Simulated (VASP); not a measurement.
# CoSn7S16 (P-3m1) in VASP: single point with PBEsol

Aim: the single point of CoSn7S16 with PBEsol.

All numbers are computed with VASP 6.6.1; they aren't measurements. Logs are shortened: lines on timing, memory, paths and dates and some standing lists are left out, and cuts for length are marked.

## Step 1: The cell of the first run

Symmetry: P-3m1, No. 164, trigonal system. Conventional cell: a = 7.153 Å, b = 7.153 Å, c = 10.786 Å, α = 90.00°, β = 90.00°, γ = 120.00°. Co (site symmetry -3m) has 6 S at 2.29 Å within 3.0 Å. Within 3.4 Å of Sn (site symmetry -3m) lie 6 S at 2.55 Å. Within 3.4 Å of Sn (site symmetry 2/m) lie 6 S at 2.54 to 2.55 Å. Sn (site symmetry 2/m) has 6 S at 2.55 to 2.56 Å within 3.4 Å. Within 3.4 Å of S (site symmetry m) lie 3 Sn at 2.55 Å and 3 S at 3.17 to 3.25 Å. S (site symmetry m) has 1 Co at 2.29 Å and 2 Sn at 2.54 Å within 3.0 Å. S (site symmetry 3m) has 3 Sn at 2.56 Å and 12 S at 3.42 to 3.65 Å within 3.7 Å. S (site symmetry 3m) has 3 Sn at 2.55 Å and 3 S at 3.17 Å within 3.4 Å.

## Step 2: Single point, PBEsol

The input, INCAR:

```
ALGO     = Normal         # electronic algorithm
EDIFF    = 1E-6           # SCF threshold, eV
ENCUT    = 600            # plane-wave cutoff, eV
GGA      = PS             # functional
GGA_COMPAT= False        
ISIF     = 2              # what is computed and relaxed
ISMEAR   = 0              # smearing method
LASPH    = True           # aspherical terms in the spheres
LCHARG   = False          # write CHGCAR
LREAL    = False          # projectors in reciprocal space
LWAVE    = False          # write WAVECAR
NBANDS   = 120            # bands
NELM     = 120            # most SCF steps
PREC     = Accurate       # precision mode
SIGMA    = 0.05           # smearing width, eV
```

The input, KPOINTS:

```
k-points
0
Gamma
  3 3 2
```

The input, POSCAR:

```
CoSn7S16
1.0
    7.1532000000      0.0000000000      0.0000000000
   -3.5766000000      6.1948529000      0.0000000000
    0.0000000000      0.0000000000     10.7860000000
Co Sn S
1 7 16
Direct
    0.0000000000      1.0000000000      1.0000000000
    0.0000000000      1.0000000000      0.5000000000
    0.0000000000      0.5000000000      1.0000000000
    0.0000000000      0.5000000000      0.5000000000
    0.5000000000      1.0000000000      1.0000000000
    0.5000000000      1.0000000000      0.5000000000
    0.5000000000      0.5000000000      1.0000000000
    0.5000000000      0.5000000000      0.5000000000
    0.3329922546      0.1664961273      0.3617891827
    0.3011254295      0.1505627148      0.8776173522
    0.3333333333      0.6666666667      0.3595825757
    0.3333333333      0.6666666667      0.8614374136
    0.8335038727      0.1664961273      0.3617891827
    0.8494372852      0.1505627148      0.8776173522
    0.8335038727      0.6670077454      0.3617891827
    0.8494372852      0.6988745705      0.8776173522
    0.1505627148      0.3011254295      0.1223826478
    0.1664961273      0.3329922546      0.6382108173
    0.1505627148      0.8494372852      0.1223826478
    0.1664961273      0.8335038727      0.6382108173
    0.6666666667      0.3333333333      0.1385625864
    0.6666666667      0.3333333333      0.6404174243
    0.6988745705      0.8494372852      0.1223826478
    0.6670077454      0.8335038727      0.6382108173
```

Potentials or basis: VASP PAW PBE potentials, release 64 (Co, Sn_d, S).

The run is started by

```
> cat potpaw_PBE.64/Co/POTCAR potpaw_PBE.64/Sn_d/POTCAR potpaw_PBE.64/S/POTCAR > POTCAR
> mpirun -np 1 vasp_std > vasp.out
```

OUTCAR:

```text
EDIFF = 1E-6
   ENCUT = 600
   GGA = PS
   ISIF = 2
   ISMEAR = 0
   LASPH = True
   LREAL = False
   NELM = 120
   PREC = Accurate

 ion  position               nearest neighbor table
   1  0.000  0.000  0.000-  16 2.29  17 2.29  10 2.29  23 2.29  19 2.29  14 2.29
   2  0.000  0.000  0.500-  15 2.55  18 2.55   9 2.55  13 2.55  20 2.55  24 2.55   4 3.58   8 3.58
                             4 3.58   8 3.58   6 3.58   6 3.58
   3  0.000  0.500  0.000-  14 2.54  19 2.54  17 2.54  16 2.54  12 2.55  21 2.55   5 3.58   5 3.58
                             7 3.58   7 3.58
   4  0.000  0.500  0.500-  13 2.55  20 2.55  18 2.55  15 2.55  11 2.56  22 2.56   2 3.58   6 3.58
                             2 3.58   6 3.58   8 3.58   8 3.58
   5  0.500  0.000  0.000-  14 2.54  19 2.54  10 2.54  23 2.54  21 2.55  12 2.55   3 3.58   7 3.58
                             7 3.58   3 3.58
   6  0.500  0.000  0.500-   9 2.55  13 2.55  20 2.55  24 2.55  22 2.56  11 2.56   4 3.58   8 3.58
                             8 3.58   4 3.58   2 3.58   2 3.58
   7  0.500  0.500  0.000-  10 2.54  23 2.54  17 2.54  16 2.54  21 2.55  12 2.55   5 3.58   5 3.58
                             3 3.58   3 3.58
   8  0.500  0.500  0.500-   9 2.55  24 2.55  18 2.55  15 2.55  22 2.56  11 2.56   2 3.58   6 3.58
                             6 3.58   2 3.58   4 3.58   4 3.58
   9  0.333  0.166  0.362-   2 2.55   8 2.55   6 2.55
  10  0.301  0.151  0.878-   1 2.29   7 2.54   5 2.54
  11  0.333  0.667  0.360-   6 2.56   4 2.56   8 2.56
  12  0.333  0.667  0.861-   5 2.55   3 2.55   7 2.55
  13  0.834  0.166  0.362-   2 2.55   4 2.55   6 2.55
  14  0.849  0.151  0.878-   1 2.29   3 2.54   5 2.54
[... 8 lines left out ...]
  23  0.699  0.849  0.122-   1 2.29   7 2.54   5 2.54
  24  0.667  0.834  0.638-   2 2.55   8 2.55   6 2.55

  LATTYP: Found a hexagonal cell.
 ALAT       =     7.1532000000
 C/A-ratio  =     1.5078566236

  Lattice vectors:

 A1 = (   7.1532000000,   0.0000000000,   0.0000000000)
 A2 = (  -3.5766000000,   6.1948529000,   0.0000000000)
 A3 = (   0.0000000000,   0.0000000000,  10.7860000000)

Analysis of symmetry for initial positions (statically):
=====================================================================
 Subroutine PRICEL returns:
 Original cell was already a primitive cell.

 Routine SETGRP: Setting up the symmetry group for a
 hexagonal supercell.

 Subroutine GETGRP returns: Found 12 space group operations
 (whereof 12 operations were pure point group operations)
 out of a pool of 24 trial point group operations.

The static configuration has the point symmetry D_3d.

Analysis of symmetry for dynamics (positions and initial velocities):
=====================================================================
 Subroutine PRICEL returns:
 Original cell was already a primitive cell.

 Routine SETGRP: Setting up the symmetry group for a
 hexagonal supercell.

 Subroutine GETGRP returns: Found 12 space group operations
 (whereof 12 operations were pure point group operations)
 out of a pool of 24 trial point group operations.

The dynamic configuration has the point symmetry D_3d.

 Subroutine INISYM returns: Found 12 space group operations
 (whereof 12 operations are pure point group operations),
 and found     1 'primitive' translations

----------------------------------------------------------------------------------------

                                     Primitive cell

  volume of cell :     477.9603

  direct lattice vectors                    reciprocal lattice vectors
     7.153200000  0.000000000  0.000000000     0.139797573  0.080712167  0.000000000
    -3.576600000  6.194852900  0.000000000     0.000000000  0.161424333  0.000000000
     0.000000000  0.000000000 10.786000000     0.000000000  0.000000000  0.092712776

  length of vectors
     7.153200000  7.153199984 10.786000000     0.161424333  0.161424333  0.092712776

  position of ions in fractional coordinates (direct lattice)
     0.000000000  0.000000000  0.000000000
     0.000000000  0.000000000  0.500000000
     0.000000000  0.500000000  0.000000000
     0.000000000  0.500000000  0.500000000
     0.500000000  0.000000000  0.000000000
     0.500000000  0.000000000  0.500000000
[... 16 lines left out ...]
     0.698874571  0.849437285  0.122382648
     0.667007745  0.833503873  0.638210817

  ion indices of the primitive-cell ions
   primitive index   ion index
                 1           1
                 2           2
                 3           3
                 4           4
                 5           5
                 6           6
[... 16 lines left out ...]
                23          23
                24          24

----------------------------------------------------------------------------------------

 KPOINTS: k-points

Automatic generation of k-mesh.
 Grid dimensions read from file:
 generate k-points for:    3    3    2

 Generating k-lattice:

  Cartesian coordinates                     Fractional coordinates (reciprocal lattice)
     0.046599191  0.026904056  0.000000000     0.333333333  0.000000000  0.000000000
     0.000000000  0.053808111  0.000000000     0.000000000  0.333333333  0.000000000
     0.000000000  0.000000000  0.046356388     0.000000000  0.000000000  0.500000000

  Length of vectors
     0.053808111  0.053808111  0.046356388

  Shift w.r.t. Gamma in fractional coordinates (k-lattice)
     0.000000000  0.000000000  0.000000000

 Subroutine IBZKPT returns following result:
 ===========================================

 Found      6 irreducible k-points:

 Following reciprocal coordinates:
            Coordinates               Weight
  0.000000  0.000000  0.000000      1.000000
  0.333333  0.000000  0.000000      6.000000
  0.333333  0.333333  0.000000      2.000000
  0.000000  0.000000  0.500000      1.000000
  0.333333  0.000000  0.500000      6.000000
  0.333333  0.333333  0.500000      2.000000
   k-points           NKPTS =      6   k-points in BZ     NKDIM =      6   number of bands    NBANDS=    120
   number of dos      NEDOS =    301   number of ions     NIONS =     24
   total plane-waves  NPLWV = 324000
   dimension x,y,z NGX =    60 NGY =   60 NGZ =   90
   dimension x,y,z NGXF=   120 NGYF=  120 NGZF=  180
   ions per type =               1   7  16
   NGX,Y,Z   is equivalent  to a cutoff of  13.94, 13.94, 13.87 a.u.
   NGXF,Y,Z  is equivalent  to a cutoff of  27.89, 27.89, 27.74 a.u.
 SYSTEM =  unknown system
   PREC   = accura    normal or accurate (medium, high low for compatibility)
   ISTART =      0    job   : 0-new  1-cont  2-samecut
   ICHARG =      2    charge: 1-file 2-atom 10-const
   ISPIN  =      1    spin polarized calculation?
   LNONCOLLINEAR =      F non collinear calculations
   LSORBIT =      F    spin-orbit coupling
   LASPH  =      T    aspherical Exc in radial PAW
   ENCUT  =  600.0 eV  44.10 Ry    6.64 a.u.  14.29 14.29 21.54*2*pi/ulx,y,z
   NELM   =    120;   NELMIN=  2; NELMDL= -5     # of ELM steps
   EDIFF  = 0.1E-05   stopping-criterion for ELM
   LREAL  =      F    real-space projection
   EDIFFG = 0.1E-04   stopping-criterion for IOM
   NSW    =      0    number of steps for IOM
   IBRION =     -1    ionic relax: 0-MD 1-quasi-New 2-CG
   NFREE  =      0    steps in history (QN), initial steepest desc. (CG)
   ISIF   =      2    stress and relaxation
   ISYM   =      2    0-nonsym 1-usesym 2-fastsym
   POTIM  = 0.5000    time-step for ionic-motion
   TEBEG  =    0.0;   TEEND  =   0.0 temperature during run
   PSTRESS=    0.0 pullay stress
   NELECT =     203.0000    total number of electrons
   NUPDOWN=      -1.0000    fix difference up-down
   EMIN   =  10.00;   EMAX   =-10.00  energy-range for DOS
   EFERMI =   0.00;   METHOD = LEGACY
   ISMEAR =     0;   SIGMA  =   0.05  broadening in eV -4-tet -1-fermi 0-gaus
   EFERMI_NEDOS =   21; number of points for ismear=-14 and -15
   IALGO  =     38    algorithm
   IMIX   =      4    mixing-type and parameters
     AMIX     =   0.40;   BMIX     =  1.00
     AMIX_MAG =   1.60;   BMIX_MAG =  1.00
  volume/ion in A,a.u.               =      19.92       134.39
  Fermi-wavevector in a.u.,A,eV,Ry     =   1.230579  2.325458 20.603646  1.514325
  Thomas-Fermi vector in A             =   2.365422
   LORBIT       =      0    0 simple, 1 ext, 2 COOP (PROOUT), +10 PAW based schemes
   GGA     = PS    functional components
   LHFCALC =     F    Hartree Fock is set to
   AEXX    =    0.0000 exact exchange contribution
   IVDW    =     0    specifies the selected vdW correction
   LEPSILON=     F    determine dielectric tensor
   LRPA    =     F    only Hartree local field effects (RPA)
 non-spin polarized calculation
 Gauss-broadening in eV      SIGMA  =   0.05
  energy-cutoff  :      600.00
  volume of cell :      477.96
 maximum number of plane-waves:     16004
 NGX is ok and might be reduce to    60
   NGX = 29   NGY = 29   NGZ = 43

 number of electron     203.0000039 magnetization

 Free energy of the ion-electron system (eV)
  ---------------------------------------------------
  ext. energy  EPLUGINS =         0.00000000
  ---------------------------------------------------
  free energy    TOTEN  =      -116.35566050 eV

  energy without entropy =     -116.34802463  energy(sigma->0) =     -116.35184257

 E-fermi :   6.2179     XC(G=0): -10.4520

 val. band max:        6.2083828774   @ k =   0.3333   0.3333   0.5000
 cond. band min:       6.2192742993   @ k =   0.3333   0.3333   0.5000
 fundamental gap:      0.0108914220
 Fermi energy:         6.2179260925

 k-point     1 :       0.0000    0.0000    0.0000
  band No.  band energies     occupation
      1     -15.3011      2.00000
      2     -15.2952      2.00000
      3     -15.2952      2.00000
      4     -15.2022      2.00000
      5     -15.2022      2.00000
      6     -15.1751      2.00000
[... 105 lines left out ...]
    112       9.3738      0.00000
    113       9.8177      0.00000

 k-point     2 :       0.3333    0.0000    0.0000
  band No.  band energies     occupation
      1     -15.2749      2.00000
      2     -15.2721      2.00000
      3     -15.2658      2.00000
      4     -15.2219      2.00000
      5     -15.1871      2.00000
      6     -15.1821      2.00000
[... 105 lines left out ...]
    112      10.3599      0.00000
    113      10.4815      0.00000

 k-point     3 :       0.3333    0.3333    0.0000
  band No.  band energies     occupation
      1     -15.2557      2.00000
      2     -15.2445      2.00000
      3     -15.2445      2.00000
      4     -15.2249      2.00000
      5     -15.2249      2.00000
      6     -15.1823      2.00000
[... 105 lines left out ...]
    112      11.0094      0.00000
    113      11.0094      0.00000

 k-point     4 :       0.0000    0.0000    0.5000
  band No.  band energies     occupation
      1     -15.3011      2.00000
      2     -15.2952      2.00000
      3     -15.2952      2.00000
      4     -15.2022      2.00000
      5     -15.2022      2.00000
      6     -15.1751      2.00000
[... 105 lines left out ...]
    112       9.4020      0.00000
    113       9.7636      0.00000

 k-point     5 :       0.3333    0.0000    0.5000
  band No.  band energies     occupation
      1     -15.2749      2.00000
      2     -15.2721      2.00000
      3     -15.2658      2.00000
      4     -15.2219      2.00000
      5     -15.1871      2.00000
      6     -15.1821      2.00000
[... 105 lines left out ...]
    112      10.3870      0.00000
    113      10.5045      0.00000

 k-point     6 :       0.3333    0.3333    0.5000
  band No.  band energies     occupation
      1     -15.2557      2.00000
      2     -15.2445      2.00000
      3     -15.2445      2.00000
      4     -15.2249      2.00000
      5     -15.2249      2.00000
      6     -15.1823      2.00000
[... 105 lines left out ...]
    112      11.2118      0.00000
    113      11.2709      0.00000
 [bands above 113 left out]

------------------------ aborting loop because EDIFF is reached ----------------------------------------

  FORCE on cell =-STRESS in cart. coord.  units (eV):
  Direction    XX          YY          ZZ          XY          YZ          ZX
  --------------------------------------------------------------------------------------
  -------------------------------------------------------------------------------------
  Total       11.8798887     11.8798887      5.2602633     -0.0000000      0.0000000      0.0000000
  in kB       39.8227432     39.8227429     17.6330032     -0.0000000      0.0000000      0.0000000
  external PRESSURE =      32.4261631 kB  Pullay stress =       0.0000000 kB

 VOLUME and BASIS-vectors are now :
 -----------------------------------------------------------------------------
  energy-cutoff  :      600.00
  volume of cell :      477.96
      direct lattice vectors                 reciprocal lattice vectors
     7.153200000  0.000000000  0.000000000     0.139797573  0.080712167  0.000000000
    -3.576600000  6.194852900  0.000000000     0.000000000  0.161424333  0.000000000
     0.000000000  0.000000000 10.786000000     0.000000000  0.000000000  0.092712776

 POSITION                                       TOTAL-FORCE (eV/Angst)
 -----------------------------------------------------------------------------------
      0.00000      0.00000      0.00000         0.000000     -0.000000      0.000000
      0.00000      0.00000      5.39300         0.000000     -0.000000      0.000000
     -1.78830      3.09743      0.00000         0.000000     -0.000000      0.000000
     -1.78830      3.09743      5.39300         0.000000     -0.000000      0.000000
      3.57660      0.00000      0.00000         0.000000     -0.000000      0.000000
      3.57660      0.00000      5.39300         0.000000     -0.000000      0.000000
[... 16 lines left out ...]
      1.96109      5.26214      1.32002         0.155709      0.089899     -0.068177
      1.79013      5.16343      6.88374        -0.009187     -0.005304      0.003100
 -----------------------------------------------------------------------------------
    total drift:                                0.000000      0.000000     -0.000000

  FREE ENERGIE OF THE ION-ELECTRON SYSTEM (eV)
  ---------------------------------------------------
  free  energy   TOTEN  =      -116.3556605042 eV

  energy  without entropy=     -116.3480246309  energy(sigma->0) =     -116.35184257
```

Run time: 30 min. Hardware: 1 thread of Intel Xeon 8259CL, shared host; peak memory 0.83 GiB.

Results:

| Item | Value |
| --- | --- |
| Free energy | -116.3557 eV |
| Pressure | 3.2 GPa |
| Largest force | 0.192 eV/Å |
| Band gap on the k mesh | zero (an odd number of electrons rules out a gap without spin polarisation) |

Forces on the atoms (eV/Å):
```
Co   0.000  0.000  0.000
Sn   0.000  0.000  0.000
Sn   0.000  0.000  0.000
Sn   0.000  0.000  0.000
Sn   0.000  0.000  0.000
Sn   0.000  0.000  0.000
Sn   0.000  0.000  0.000
Sn   0.000  0.000  0.000
S    0.009  0.005 -0.003
S   -0.156 -0.090  0.068
S    0.000  0.000  0.000
S    0.000  0.000 -0.101
S   -0.009  0.005 -0.003
S    0.156 -0.090  0.068
S    0.000 -0.011 -0.003
S    0.000  0.180  0.068
S    0.000 -0.180 -0.068
S    0.000  0.011  0.003
S   -0.156  0.090 -0.068
S    0.009 -0.005  0.003
S    0.000  0.000  0.101
S    0.000  0.000  0.000
S    0.156  0.090 -0.068
S   -0.009 -0.005  0.003
```

Caveat: the cell stands under pressure; the PAW data sets were made with another functional, which shifts forces and pressure a little; spin-orbit coupling is left out, which moves the levels of the heavy elements; an odd number of electrons without spin polarisation forces a metal; a magnetic or distorted state may lie lower; the run has no spin polarisation. With open d or f shells a metallic result of PBEsol can be an artefact of self-interaction; +U or a hybrid may open a gap.
